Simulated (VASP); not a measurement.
# Zr3H in VASP: a series of runs

Zr3H is run at these levels: PBE; tasks: single point.

Everything below comes from runs of VASP 6.6.1. Logs are shortened: lines on timing, memory, paths and dates and some standing lists are left out, and cuts for length are marked.

### Step 1. The cell of the first run

The cell holds a slab with vacuum, 4 atoms: a = 3.096 Å, b = 3.096 Å, c = 21.832 Å, α = 90.00°, β = 90.00°, γ = 109.47°.

### Step 2. Single point, PBE

Contents of INCAR:

```
PREC = Accurate ; ENCUT = 400
EDIFF = 1E-6 ; ISMEAR = 0
SIGMA = 0.1 ; LREAL = False
LASPH = True ; NELM = 120
ALGO = Normal ; ISIF = 2
LWAVE = False ; LCHARG = False
LDIPOL = True ; IDIPOL = 3
DIPOL = 0.5 0.5 0.342 ; GGA = PE
NBANDS = 26 ; GGA_COMPAT = False
NELMDL = -8
```

Contents of KPOINTS:

```
Automatic mesh
0
Gamma
  9 9 1
```

Contents of POSCAR:

```
Zr3H
1.0
    3.0956614539      0.0000000000      0.0000000000
   -1.0318871513      2.9186176084      0.0000000000
    0.0000000000      0.0000000000     21.8321902890
Zr H
3 1
Direct
    0.5000000000      0.5000000000      0.1832156988
    0.0000000000      0.0000000000      0.2941678493
    0.5000000000      0.5000000000      0.4045489789
    0.8333333333      0.8333333333      0.4874540826
```

Potentials or basis: VASP PAW PBE potentials, release 64 (Zr_sv, H).

On the command line:

```sh
cat potpaw_PBE.64/Zr_sv/POTCAR potpaw_PBE.64/H/POTCAR > POTCAR
mpirun -np 1 vasp_std > vasp.out
```

OUTCAR:

```text
PREC = Accurate
   ENCUT = 400
   EDIFF = 1E-6
   ISMEAR = 0
   LREAL = False
   LASPH = True
   NELM = 120
   ISIF = 2
   GGA = PE
   NELMDL = -8

 ion  position               nearest neighbor table
   1  0.500  0.500  0.183-   2 3.01   2 3.01   2 3.50   2 3.50
   2  0.000  0.000  0.294-   3 3.00   3 3.00   1 3.01   1 3.01   3 3.49   3 3.49   1 3.50   1 3.50

   3  0.500  0.500  0.405-   4 2.17   2 3.00   2 3.00   2 3.49   2 3.49
   4  0.833  0.833  0.487-   3 2.17

  LATTYP: Found a base centered orthorhombic cell.
 ALAT       =     3.5745619474
 B/A-ratio  =     1.4142135624
 C/A-ratio  =     6.1076547588

  Lattice vectors:

 A1 = (   3.0956614539,   0.0000000000,   0.0000000000)
 A2 = (  -1.0318871513,   2.9186176084,   0.0000000000)
 A3 = (   0.0000000000,   0.0000000000,  21.8321902890)

Analysis of symmetry for initial positions (statically):
=====================================================================
 Subroutine PRICEL returns:
 Original cell was already a primitive cell.

 Routine SETGRP: Setting up the symmetry group for a
 base centered orthorhombic supercell.

 Subroutine GETGRP returns: Found  2 space group operations
 (whereof  2 operations were pure point group operations)
 out of a pool of  8 trial point group operations.

The static configuration has the point symmetry C_1h.

Analysis of symmetry for dynamics (positions and initial velocities):
=====================================================================
 Subroutine PRICEL returns:
 Original cell was already a primitive cell.

 Routine SETGRP: Setting up the symmetry group for a
 base centered orthorhombic supercell.

 Subroutine GETGRP returns: Found  2 space group operations
 (whereof  2 operations were pure point group operations)
 out of a pool of  8 trial point group operations.

The dynamic configuration has the point symmetry C_1h.

 Subroutine INISYM returns: Found  2 space group operations
 (whereof  2 operations are pure point group operations),
 and found     1 'primitive' translations

----------------------------------------------------------------------------------------

                                     Primitive cell

  volume of cell :     197.2550

  direct lattice vectors                    reciprocal lattice vectors
     3.095661454  0.000000000  0.000000000     0.323032739  0.114209320  0.000000000
    -1.031887151  2.918617608  0.000000000     0.000000000  0.342627961  0.000000000
[... 96 lines left out ...]
   POTIM  = 0.5000    time-step for ionic-motion
   TEBEG  =    0.0;   TEEND  =   0.0 temperature during run
   PSTRESS=    0.0 pullay stress
   NELECT =      37.0000    total number of electrons
   NUPDOWN=      -1.0000    fix difference up-down
   EMIN   =  10.00;   EMAX   =-10.00  energy-range for DOS
   EFERMI =   0.00;   METHOD = LEGACY
   ISMEAR =     0;   SIGMA  =   0.10  broadening in eV -4-tet -1-fermi 0-gaus
   EFERMI_NEDOS =   21; number of points for ismear=-14 and -15
   IALGO  =     38    algorithm
   IMIX   =      4    mixing-type and parameters
     AMIX     =   0.40;   BMIX     =  1.00
     AMIX_MAG =   1.60;   BMIX_MAG =  1.00
  volume/ion in A,a.u.               =      49.31       332.79
  Fermi-wavevector in a.u.,A,eV,Ry     =   0.937129  1.770917 11.948785  0.878211
  Thomas-Fermi vector in A             =   2.064209
   LORBIT       =      0    0 simple, 1 ext, 2 COOP (PROOUT), +10 PAW based schemes
   GGA     = PE    functional components
   LHFCALC =     F    Hartree Fock is set to
   AEXX    =    0.0000 exact exchange contribution
   IVDW    =     0    specifies the selected vdW correction
   LEPSILON=     F    determine dielectric tensor
   LRPA    =     F    only Hartree local field effects (RPA)
 non-spin polarized calculation
 Gauss-broadening in eV      SIGMA  =   0.10
  energy-cutoff  :      400.00
  volume of cell :      197.25
 maximum number of plane-waves:      3626
   NGX = 11   NGY = 11   NGZ = 71

 dipolmoment           0.000000      0.000000     -0.393566 electrons x Angstroem

 number of electron      36.9999999 magnetization

 dipolmoment           0.000000      0.000000      0.083451 electrons x Angstroem

 Free energy of the ion-electron system (eV)
  ---------------------------------------------------
  ext. energy  EPLUGINS =         0.00000000
  ---------------------------------------------------
  free energy    TOTEN  =       -27.03808174 eV

  energy without entropy =      -27.00053322  energy(sigma->0) =      -27.01930748

 E-fermi :   0.0446     XC(G=0):  -4.9238

 val. band max:        0.0396447278   @ k =   0.4444   0.4444   0.0000
 cond. band min:       0.0542707213   @ k =   0.1111   0.0000   0.0000
 fundamental gap:      0.0146259934
 Fermi energy:         0.0446382798

 k-point     1 :       0.0000    0.0000    0.0000
  band No.  band energies     occupation
      1     -48.6938      2.00000
      2     -48.6123      2.00000
      3     -48.0994      2.00000
      4     -26.9942      2.00000
      5     -26.7573      2.00000
      6     -26.3933      2.00000
[... 685 lines left out ...]
     25       4.1808      0.00000
     26       5.0501      0.00000

 [... further k-points ...]

------------------------ aborting loop because EDIFF is reached ----------------------------------------

 vacuum level on the upper side and lower side of the slab       (xc-potential included)         0.703        -0.963

  FORCE on cell =-STRESS in cart. coord.  units (eV):
  Direction    XX          YY          ZZ          XY          YZ          ZX
  --------------------------------------------------------------------------------------
  -------------------------------------------------------------------------------------
  Total       -1.5704945     -1.4299702     -1.7646447      0.1987314      0.1693694      0.1197624
  in kB      -12.7561333    -11.6147431    -14.3330925      1.6141694      1.3756805      0.9727543
  external PRESSURE =     -12.9013230 kB  Pullay stress =       0.0000000 kB

 VOLUME and BASIS-vectors are now :
 -----------------------------------------------------------------------------
  energy-cutoff  :      400.00
  volume of cell :      197.25
      direct lattice vectors                 reciprocal lattice vectors
     3.095661454  0.000000000  0.000000000     0.323032739  0.114209320  0.000000000
    -1.031887151  2.918617608  0.000000000     0.000000000  0.342627961  0.000000000
     0.000000000  0.000000000 21.832190289     0.000000000  0.000000000  0.045803925

 POSITION                                       TOTAL-FORCE (eV/Angst)
 -----------------------------------------------------------------------------------
      1.03189      1.45931      4.00000        -0.023984     -0.033918      0.003579
      0.00000      0.00000      6.42233         0.111346      0.157466     -0.338759
      1.03189      1.45931      8.83219        -0.237551     -0.335948      1.667914
      1.71981      2.43218     10.64219         0.150190      0.212400     -1.332733
 -----------------------------------------------------------------------------------
    total drift:                               -0.000060     -0.000085      0.000058

  FREE ENERGIE OF THE ION-ELECTRON SYSTEM (eV)
  ---------------------------------------------------
  free  energy   TOTEN  =       -27.0380817395 eV

  energy  without entropy=      -27.0005332218  energy(sigma->0) =      -27.01930748

 vacuum level on the upper side and lower side of the slab         5.652         3.933
```

OSZICAR:

```text
N       E                     dE             d eps       ncg     rms          rms(c)
DAV:   1     0.279997458595E+03    0.28000E+03   -0.17281E+04  1620   0.101E+03
DAV:   2    -0.178488028250E+01   -0.28178E+03   -0.27617E+03  1620   0.326E+02
DAV:   3    -0.284387452982E+02   -0.26654E+02   -0.26308E+02  2376   0.644E+01
DAV:   4    -0.299173104854E+02   -0.14786E+01   -0.14694E+01  1928   0.181E+01
[... 22 lines left out ...]
DAV:  27    -0.270380747005E+02   -0.45845E-05   -0.33358E-07  1018   0.208E-03    0.134E-03
DAV:  28    -0.270380778282E+02   -0.31277E-05   -0.28778E-07   968   0.155E-03    0.894E-04
DAV:  29    -0.270380796980E+02   -0.18698E-05   -0.27017E-07   812   0.146E-03    0.514E-04
DAV:  30    -0.270380810687E+02   -0.13707E-05   -0.12775E-07   844   0.118E-03    0.370E-04
DAV:  31    -0.270380817395E+02   -0.67085E-06   -0.78859E-08   806   0.859E-04
   1 F= -.27038082E+02 E0= -.27019307E+02  d E =-.375485E-01
```

It took 4.6 min on 1 thread of Intel Xeon 8481C, shared host; peak memory 0.26 GiB.

Results:

```yaml
Free_energy: -27.0381 eV
Largest_force: 1.718 eV/Å
Band_gap_on_the_k_mesh: zero (an odd number of electrons rules out a gap without spin polarisation)
```

Forces in eV/Å, atoms in the order of the input:
```
Zr  -0.024 -0.034  0.004
Zr   0.111  0.157 -0.339
Zr  -0.238 -0.336  1.668
H    0.150  0.212 -1.333
```

### Step 3. Single point, PBE

Contents of INCAR:

```
ALGO = Normal ; DIPOL = 0.5 0.5 0.338
EDIFF = 1E-6 ; ENCUT = 400
GGA = PE ; GGA_COMPAT = F
IDIPOL = 3 ; ISIF = 2
ISMEAR = 0 ; LASPH = T
LCHARG = F ; LDIPOL = T
LREAL = F ; LWAVE = F
NBANDS = 26 ; NELM = 120
NELMDL = -8 ; PREC = Accurate
SIGMA = 0.1
```

Contents of KPOINTS:

```
k-points
0
Gamma
  9 9 1
```

POSCAR, as its differences from that of step 2:

```diff
@@ -11,2 +11,2 @@
     0.5000000000      0.5000000000      0.4045489789
-    0.8333333333      0.8333333333      0.4874540826
+    0.8333333333      0.8333333333      0.4686744735
```

Potentials or basis: VASP PAW PBE potentials, release 64 (Zr_sv, H).

On the command line:

```sh
cat potpaw_PBE.64/Zr_sv/POTCAR potpaw_PBE.64/H/POTCAR > POTCAR
mpirun -np 1 vasp_std > vasp.out
```

OUTCAR:

```text
EDIFF = 1E-6
   ENCUT = 400
   GGA = PE
   ISIF = 2
   ISMEAR = 0
   LASPH = T
   LREAL = F
   NELM = 120
   NELMDL = -8
   PREC = Accurate

 ion  position               nearest neighbor table
   1  0.500  0.500  0.183-   2 3.01   2 3.01   2 3.50   2 3.50
   2  0.000  0.000  0.294-   3 3.00   3 3.00   1 3.01   1 3.01   3 3.49   3 3.49   1 3.50   1 3.50

   3  0.500  0.500  0.405-   4 1.84   2 3.00   2 3.00   2 3.49   2 3.49
   4  0.833  0.833  0.469-   3 1.84

  LATTYP: Found a base centered orthorhombic cell.
 ALAT       =     3.5745619474
 B/A-ratio  =     1.4142135624
 C/A-ratio  =     6.1076547588

  Lattice vectors:

 A1 = (   3.0956614539,   0.0000000000,   0.0000000000)
 A2 = (  -1.0318871513,   2.9186176084,   0.0000000000)
 A3 = (   0.0000000000,   0.0000000000,  21.8321902890)

Analysis of symmetry for initial positions (statically):
=====================================================================
 Subroutine PRICEL returns:
 Original cell was already a primitive cell.

 Routine SETGRP: Setting up the symmetry group for a
 base centered orthorhombic supercell.

 Subroutine GETGRP returns: Found  2 space group operations
 (whereof  2 operations were pure point group operations)
 out of a pool of  8 trial point group operations.

The static configuration has the point symmetry C_1h.

Analysis of symmetry for dynamics (positions and initial velocities):
=====================================================================
 Subroutine PRICEL returns:
 Original cell was already a primitive cell.

 Routine SETGRP: Setting up the symmetry group for a
 base centered orthorhombic supercell.

 Subroutine GETGRP returns: Found  2 space group operations
 (whereof  2 operations were pure point group operations)
 out of a pool of  8 trial point group operations.

The dynamic configuration has the point symmetry C_1h.

 Subroutine INISYM returns: Found  2 space group operations
 (whereof  2 operations are pure point group operations),
 and found     1 'primitive' translations

----------------------------------------------------------------------------------------

                                     Primitive cell

  volume of cell :     197.2550

  direct lattice vectors                    reciprocal lattice vectors
     3.095661454  0.000000000  0.000000000     0.323032739  0.114209320  0.000000000
    -1.031887151  2.918617608  0.000000000     0.000000000  0.342627961  0.000000000
     0.000000000  0.000000000 21.832190289     0.000000000  0.000000000  0.045803925

  length of vectors
     3.095661454  3.095661454 21.832190289     0.342627961  0.342627961  0.045803925

  position of ions in fractional coordinates (direct lattice)
     0.500000000  0.500000000  0.183215699
     0.000000000  0.000000000  0.294167849
     0.500000000  0.500000000  0.404548979
     0.833333333  0.833333333  0.468674474

  ion indices of the primitive-cell ions
   primitive index   ion index
                 1           1
                 2           2
                 3           3
                 4           4

----------------------------------------------------------------------------------------

 KPOINTS: k-points

[... 29 lines left out ...]
  0.111111  0.111111  0.000000      2.000000
[... 16 lines left out ...]
 -0.333333  0.333333  0.000000      2.000000
  0.444444  0.444444  0.000000      2.000000
   k-points           NKPTS =     25   k-points in BZ     NKDIM =     25   number of bands    NBANDS=     26
   number of dos      NEDOS =    301   number of ions     NIONS =      4
   total plane-waves  NPLWV =  57600
   dimension x,y,z NGX =    20 NGY =   20 NGZ =  144
   dimension x,y,z NGXF=    40 NGYF=   40 NGZF=  288
   ions per type =               3   1
   NGX,Y,Z   is equivalent  to a cutoff of  10.74, 10.74, 10.97 a.u.
   NGXF,Y,Z  is equivalent  to a cutoff of  21.48, 21.48, 21.93 a.u.
 SYSTEM =  unknown system
   PREC   = accura    normal or accurate (medium, high low for compatibility)
   ISTART =      0    job   : 0-new  1-cont  2-samecut
   ICHARG =      2    charge: 1-file 2-atom 10-const
   ISPIN  =      1    spin polarized calculation?
   LNONCOLLINEAR =      F non collinear calculations
   LSORBIT =      F    spin-orbit coupling
   LASPH  =      T    aspherical Exc in radial PAW
   ENCUT  =  400.0 eV  29.40 Ry    5.42 a.u.   5.05  5.05 35.60*2*pi/ulx,y,z
   NELM   =    120;   NELMIN=  2; NELMDL= -8     # of ELM steps
   EDIFF  = 0.1E-05   stopping-criterion for ELM
   LREAL  =      F    real-space projection
   EDIFFG = 0.1E-04   stopping-criterion for IOM
   NSW    =      0    number of steps for IOM
   IBRION =     -1    ionic relax: 0-MD 1-quasi-New 2-CG
   NFREE  =      0    steps in history (QN), initial steepest desc. (CG)
   ISIF   =      2    stress and relaxation
   ISYM   =      2    0-nonsym 1-usesym 2-fastsym
   POTIM  = 0.5000    time-step for ionic-motion
   TEBEG  =    0.0;   TEEND  =   0.0 temperature during run
   PSTRESS=    0.0 pullay stress
   NELECT =      37.0000    total number of electrons
   NUPDOWN=      -1.0000    fix difference up-down
   EMIN   =  10.00;   EMAX   =-10.00  energy-range for DOS
   EFERMI =   0.00;   METHOD = LEGACY
   ISMEAR =     0;   SIGMA  =   0.10  broadening in eV -4-tet -1-fermi 0-gaus
   EFERMI_NEDOS =   21; number of points for ismear=-14 and -15
   IALGO  =     38    algorithm
   IMIX   =      4    mixing-type and parameters
     AMIX     =   0.40;   BMIX     =  1.00
     AMIX_MAG =   1.60;   BMIX_MAG =  1.00
  volume/ion in A,a.u.               =      49.31       332.79
  Fermi-wavevector in a.u.,A,eV,Ry     =   0.937129  1.770917 11.948785  0.878211
  Thomas-Fermi vector in A             =   2.064209
   LORBIT       =      0    0 simple, 1 ext, 2 COOP (PROOUT), +10 PAW based schemes
   GGA     = PE    functional components
   LHFCALC =     F    Hartree Fock is set to
   AEXX    =    0.0000 exact exchange contribution
   IVDW    =     0    specifies the selected vdW correction
   LEPSILON=     F    determine dielectric tensor
   LRPA    =     F    only Hartree local field effects (RPA)
 non-spin polarized calculation
 Gauss-broadening in eV      SIGMA  =   0.10
  energy-cutoff  :      400.00
  volume of cell :      197.25
 maximum number of plane-waves:      3626
   NGX = 11   NGY = 11   NGZ = 71

 dipolmoment           0.000000      0.000000     -0.421025 electrons x Angstroem

 number of electron      36.9999998 magnetization

 dipolmoment           0.000000      0.000000      0.036425 electrons x Angstroem

 Free energy of the ion-electron system (eV)
  ---------------------------------------------------
  ext. energy  EPLUGINS =         0.00000000
  ---------------------------------------------------
  free energy    TOTEN  =       -27.27288380 eV

  energy without entropy =      -27.23818592  energy(sigma->0) =      -27.25553486

 E-fermi :   0.3837     XC(G=0):  -4.8807

 val. band max:        0.3721043703   @ k =   0.4444   0.0000   0.0000
 cond. band min:       0.3850594286   @ k =   0.1111   0.0000   0.0000
 fundamental gap:      0.0129550583
 Fermi energy:         0.3836791859

 k-point     1 :       0.0000    0.0000    0.0000
  band No.  band energies     occupation
      1     -48.2830      2.00000
      2     -48.2405      2.00000
      3     -47.7762      2.00000
      4     -26.6423      2.00000
      5     -26.3977      2.00000
      6     -26.0067      2.00000
[... 685 lines left out ...]
     25       4.4787      0.00000
     26       5.3895      0.00000

 [... further k-points ...]

------------------------ aborting loop because EDIFF is reached ----------------------------------------

 vacuum level on the upper side and lower side of the slab       (xc-potential included)        -0.043        -0.646

  FORCE on cell =-STRESS in cart. coord.  units (eV):
  Direction    XX          YY          ZZ          XY          YZ          ZX
  --------------------------------------------------------------------------------------
  -------------------------------------------------------------------------------------
  Total       -1.2408674     -0.6668834      1.2147715      0.8117360      1.3274733      0.9386654
  in kB      -10.0787808     -5.4166718      9.8668199      6.5932178     10.7822253      7.6241853
  external PRESSURE =      -1.8762109 kB  Pullay stress =       0.0000000 kB

 VOLUME and BASIS-vectors are now :
 -----------------------------------------------------------------------------
  energy-cutoff  :      400.00
  volume of cell :      197.25
      direct lattice vectors                 reciprocal lattice vectors
     3.095661454  0.000000000  0.000000000     0.323032739  0.114209320  0.000000000
    -1.031887151  2.918617608  0.000000000     0.000000000  0.342627961  0.000000000
     0.000000000  0.000000000 21.832190289     0.000000000  0.000000000  0.045803925

 POSITION                                       TOTAL-FORCE (eV/Angst)
 -----------------------------------------------------------------------------------
      1.03189      1.45931      4.00000        -0.039948     -0.056496     -0.007992
      0.00000      0.00000      6.42233         0.160052      0.226348     -0.285720
      1.03189      1.45931      8.83219        -0.928289     -1.312799     -0.156627
      1.71981      2.43218     10.23219         0.808186      1.142947      0.450339
 -----------------------------------------------------------------------------------
    total drift:                               -0.000176     -0.000248      0.002557

  FREE ENERGIE OF THE ION-ELECTRON SYSTEM (eV)
  ---------------------------------------------------
  free  energy   TOTEN  =       -27.2728838034 eV

  energy  without entropy=      -27.2381859189  energy(sigma->0) =      -27.25553486

 vacuum level on the upper side and lower side of the slab         4.802         4.241
```

stdout:

```text
POSCAR found type information on POSCAR ZrH
 POSCAR found :  2 types and       4 ions
 scaLAPACK will be used
 LDA part: xc-table for (Slater+PW92), standard interpolation
 POSCAR, INCAR and KPOINTS ok, starting setup
 FFT: planning ... GRIDC
 FFT: planning ... GRID_SOFT
 FFT: planning ... GRID
 WAVECAR not read
 entering main loop
```

Wall time 2.4 min (1 thread of Intel Xeon 8481C, shared host); peak memory 0.26 GiB.

What came out:

```yaml
Free_energy: -27.2729 eV
Largest_force: 1.615 eV/Å
Band_gap_on_the_k_mesh: zero (an odd number of electrons rules out a gap without spin polarisation)
```

Forces on the atoms (eV/Å):
```
Zr  -0.040 -0.056 -0.008
Zr   0.160  0.226 -0.286
Zr  -0.928 -1.313 -0.157
H    0.808  1.143  0.450
```
